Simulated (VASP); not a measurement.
# PtICl (Immm) in VASP: relaxation of cell and atoms with PBE

Aim: the relaxation of cell and atoms of PtICl with PBE.

Program: VASP 6.6.1. These are calculated values, not measurements. Logs are shortened: lines on timing, memory, paths and dates and some standing lists are left out, and cuts for length are marked.

### Step 1. The cell of the first run

The structure is orthorhombic, space group Immm (No. 71). The conventional cell has a = 4.174 Å, b = 5.856 Å, c = 7.556 Å, α = 90.00°, β = 90.00°, γ = 90.00°. Pt (site symmetry mmm) has 2 I at 2.09 Å within 2.8 Å. I (site symmetry mmm) has 2 Pt at 2.09 Å within 2.8 Å. Within 3.9 Å of Cl (site symmetry mmm) lie 2 Pt at 2.93 Å and 6 I at 3.60 to 3.78 Å.

The cell was generated, and may not be a known phase.

### Step 2. Relaxation of cell and atoms, PBE

Input file INCAR:

```
ALGO = Normal ; EDIFF = 1E-7
EDIFFG = -0.08 ; ENCUT = 500
GGA = PE ; GGA_COMPAT = False
IBRION = 2 ; ISIF = 3
ISMEAR = 0 ; LASPH = True
LCHARG = False ; LREAL = False
LWAVE = False ; NELM = 120
NELMIN = 4 ; NSW = 36
PREC = Accurate ; SIGMA = 0.15
```

Input file KPOINTS:

```
k-points
0
Gamma
  4 4 4
```

Input file POSCAR:

```
PtICl
1.0
   -2.0871298100      2.9278274500      3.7778280500
    2.0871298100     -2.9278274500      3.7778280500
    2.0871298100      2.9278274500     -3.7778280500
Pt I Cl
1 1 1
Direct
    0.0000000000      0.0000000000      0.0000000000
    0.0000000000      0.5000000000      0.5000000000
    0.5000000000      0.0000000000      0.5000000000
```

Potentials or basis: VASP PAW PBE potentials, release 64 (Pt, I, Cl).

Launch:

```
cat potpaw_PBE.64/Pt/POTCAR potpaw_PBE.64/I/POTCAR potpaw_PBE.64/Cl/POTCAR > POTCAR
mpirun -np 1 vasp_std > vasp.out
```

OUTCAR:

```text
EDIFF = 1E-7
   EDIFFG = -0.08
   ENCUT = 500
   GGA = PE
   IBRION = 2
   ISIF = 3
   ISMEAR = 0
   LASPH = True
   LREAL = False
   NELM = 120
   NELMIN = 4
   NSW = 36
   PREC = Accurate

 ion  position               nearest neighbor table
   1  0.000  0.000  0.000-   2 2.09   2 2.09   3 2.93   3 2.93
   2  0.000  0.500  0.500-   1 2.09   1 2.09
   3  0.500  0.000  0.500-   1 2.93   1 2.93

  LATTYP: Found a body centered orthorhombic cell.
 ALAT       =     4.1742596200
 B/A-ratio  =     1.4028008397
 C/A-ratio  =     1.8100589776

  Lattice vectors:

 A1 = (  -2.0871298100,   2.9278274500,   3.7778280500)
 A2 = (   2.0871298100,  -2.9278274500,   3.7778280500)
 A3 = (   2.0871298100,   2.9278274500,  -3.7778280500)

Analysis of symmetry for initial positions (statically):
=====================================================================
 Subroutine PRICEL returns:
 Original cell was already a primitive cell.

 Routine SETGRP: Setting up the symmetry group for a
 body centered orthorhombic supercell.

 Subroutine GETGRP returns: Found  8 space group operations
 (whereof  8 operations were pure point group operations)
 out of a pool of  8 trial point group operations.

The static configuration has the point symmetry D_2h.

Analysis of symmetry for dynamics (positions and initial velocities):
=====================================================================
 Subroutine PRICEL returns:
 Original cell was already a primitive cell.

 Routine SETGRP: Setting up the symmetry group for a
 body centered orthorhombic supercell.

 Subroutine GETGRP returns: Found  8 space group operations
 (whereof  8 operations were pure point group operations)
 out of a pool of  8 trial point group operations.

The dynamic configuration has the point symmetry D_2h.

 Subroutine INISYM returns: Found  8 space group operations
 (whereof  8 operations are pure point group operations),
 and found     1 'primitive' translations

----------------------------------------------------------------------------------------

                                     Primitive cell

  volume of cell :      92.3415

  direct lattice vectors                    reciprocal lattice vectors
    -2.087129810  2.927827450  3.777828050     0.000000000  0.170775091  0.132351180
     2.087129810 -2.927827450  3.777828050     0.239563441  0.000000000  0.132351180
     2.087129810  2.927827450 -3.777828050     0.239563441  0.170775091  0.000000000
[... 75 lines left out ...]
   LSORBIT =      F    spin-orbit coupling
   LASPH  =      T    aspherical Exc in radial PAW
   ENCUT  =  500.0 eV  36.75 Ry    6.06 a.u.   9.51  9.51  9.51*2*pi/ulx,y,z
   NELM   =    120;   NELMIN=  4; NELMDL= -5     # of ELM steps
   EDIFF  = 0.1E-06   stopping-criterion for ELM
   LREAL  =      F    real-space projection
   EDIFFG = -.8E-01   stopping-criterion for IOM
   NSW    =     36    number of steps for IOM
   IBRION =      2    ionic relax: 0-MD 1-quasi-New 2-CG
   NFREE  =      1    steps in history (QN), initial steepest desc. (CG)
   ISIF   =      3    stress and relaxation
   ISYM   =      2    0-nonsym 1-usesym 2-fastsym
   POTIM  = 0.5000    time-step for ionic-motion
   TEBEG  =    0.0;   TEEND  =   0.0 temperature during run
   PSTRESS=    0.0 pullay stress
   NELECT =      24.0000    total number of electrons
   NUPDOWN=      -1.0000    fix difference up-down
   EMIN   =  10.00;   EMAX   =-10.00  energy-range for DOS
   EFERMI =   0.00;   METHOD = LEGACY
   ISMEAR =     0;   SIGMA  =   0.15  broadening in eV -4-tet -1-fermi 0-gaus
   EFERMI_NEDOS =   21; number of points for ismear=-14 and -15
   IALGO  =     38    algorithm
   IMIX   =      4    mixing-type and parameters
     AMIX     =   0.40;   BMIX     =  1.00
     AMIX_MAG =   1.60;   BMIX_MAG =  1.00
  volume/ion in A,a.u.               =      30.78       207.72
  Fermi-wavevector in a.u.,A,eV,Ry     =   1.044751  1.974293 14.850828  1.091505
  Thomas-Fermi vector in A             =   2.179517
   LORBIT       =      0    0 simple, 1 ext, 2 COOP (PROOUT), +10 PAW based schemes
   GGA     = PE    functional components
   LHFCALC =     F    Hartree Fock is set to
   AEXX    =    0.0000 exact exchange contribution
   IVDW    =     0    specifies the selected vdW correction
   LEPSILON=     F    determine dielectric tensor
   LRPA    =     F    only Hartree local field effects (RPA)
 conjugate gradient relaxation of ions
 non-spin polarized calculation
 Gauss-broadening in eV      SIGMA  =   0.15
  energy-cutoff  :      500.00
  volume of cell :       92.34
 maximum number of plane-waves:      2381
 NGX is ok and might be reduce to    40

--------------------------------------- Ionic step        1  -------------------------------------------

 number of electron      23.9999998 magnetization

 Free energy of the ion-electron system (eV)
  ---------------------------------------------------
  ext. energy  EPLUGINS =         0.00000000
  ---------------------------------------------------
  free energy    TOTEN  =        -4.06868445 eV

  energy without entropy =       -4.05635057  energy(sigma->0) =       -4.06251751

------------------------ aborting loop because EDIFF is reached ----------------------------------------

  FORCE on cell =-STRESS in cart. coord.  units (eV):
  Direction    XX          YY          ZZ          XY          YZ          ZX
  --------------------------------------------------------------------------------------
  -------------------------------------------------------------------------------------
  Total       55.5802224     -2.5306932      0.5207669      0.0000000      0.0000000      0.0000000
  in kB      964.3479139    -43.9089409      9.0355965      0.0000000      0.0000000      0.0000000
  external PRESSURE =     309.8248565 kB  Pullay stress =       0.0000000 kB
[... 781 lines left out ...]
      3      -1.5190      2.00000
      4      -0.9478      2.00000
      5      -0.6314      2.00000
      6      -0.0974      2.00000
[... 8 lines left out ...]
     15      12.7821      0.00000
     16      12.8776      0.00000

[... ionic steps 4 to 24 ...]

--------------------------------------- Ionic step       25  -------------------------------------------

 number of electron      24.0000000 magnetization

------------------------ aborting loop because EDIFF is reached ----------------------------------------
[... 69 lines left out ...]
--------------------------------------- Ionic step       27  -------------------------------------------

 number of electron      24.0000001 magnetization

 Free energy of the ion-electron system (eV)
  ---------------------------------------------------
  ext. energy  EPLUGINS =         0.00000000
  ---------------------------------------------------
  free energy    TOTEN  =        -8.98573196 eV

  energy without entropy =       -8.94393060  energy(sigma->0) =       -8.96483128

 E-fermi :   1.3533     XC(G=0):  -7.8348

 val. band max:        1.3000349907   @ k =   0.5000   0.5000   0.0000
 cond. band min:       1.3663589076   @ k =   0.2500   0.2500   0.2500
 fundamental gap:      0.0663239169
 Fermi energy:         1.3532841803
[... 370 lines left out ...]
  FREE ENERGIE OF THE ION-ELECTRON SYSTEM (eV)
  ---------------------------------------------------
  free  energy   TOTEN  =        -8.9857319559 eV

  energy  without entropy=       -8.9439305961  energy(sigma->0) =       -8.96483128

 reached required accuracy - stopping structural energy minimisation
```

Wall time 17 min (1 thread of Intel Xeon 8481C, shared host); peak memory 0.28 GiB.

What came out:

```
Free energy                           : -8.9857 eV
Relaxed volume                        : 35.53 Å³/atom
Relaxed cell                          : a = 5.552 Å, b = 5.552 Å, c = 5.552 Å, α = 123.20°, β = 129.68°, γ = 79.28°
Space group after relaxing (to 0.1 Å) : Immm (No. 71)
Pressure after relaxing               : 0.1 GPa
Band gap on the k mesh                : zero (bands 12 and 13 overlap by 0.98 eV)
```

Final structure:
```
Pt I Cl
1.0
    -2.64046    2.36051    4.27545
     2.64046   -2.36051    4.27545
     2.64046    2.36051   -4.27545
Pt I Cl
1 1 1
Direct
  0.00000 0.00000 0.00000
  0.00000 0.50000 0.50000
  0.50000 0.00000 0.50000
```

Levels at points of the mesh, in eV from the Fermi level:
| k point | band 10 | band 11 | band 12 | band 13 | band 14 | band 15 |
| --- | --- | --- | --- | --- | --- | --- |
| (0.00, 0.00, 0.00) | -1.37 | -1.36 | -1.31 | -0.75 | 1.40 | 5.71 |
| (0.50, 0.00, 0.00) | -1.36 | -0.47 | -0.27 | 0.01 | 5.91 | 6.21 |
| (0.00, 0.50, 0.00) | -1.27 | -0.28 | 0.13 | 0.14 | 5.07 | 6.48 |
| (0.50, 0.50, 0.00) | -0.27 | -0.05 | 0.21 | 3.97 | 4.12 | 6.29 |
| (0.50, 0.50, 0.50) | -1.25 | -1.18 | -1.18 | -0.76 | 1.39 | 6.76 |

Caveat: the k points lie up to 0.38 Å⁻¹ apart in the final cell, too coarse for converged energies and pressures of a metal; the volume moved by over 15 % at a fixed basis, so the end points are rough; spin-orbit coupling is left out, which moves the levels of the heavy elements.

The gap in the log of VASP goes by the Fermi energy; the results here count the filled bands.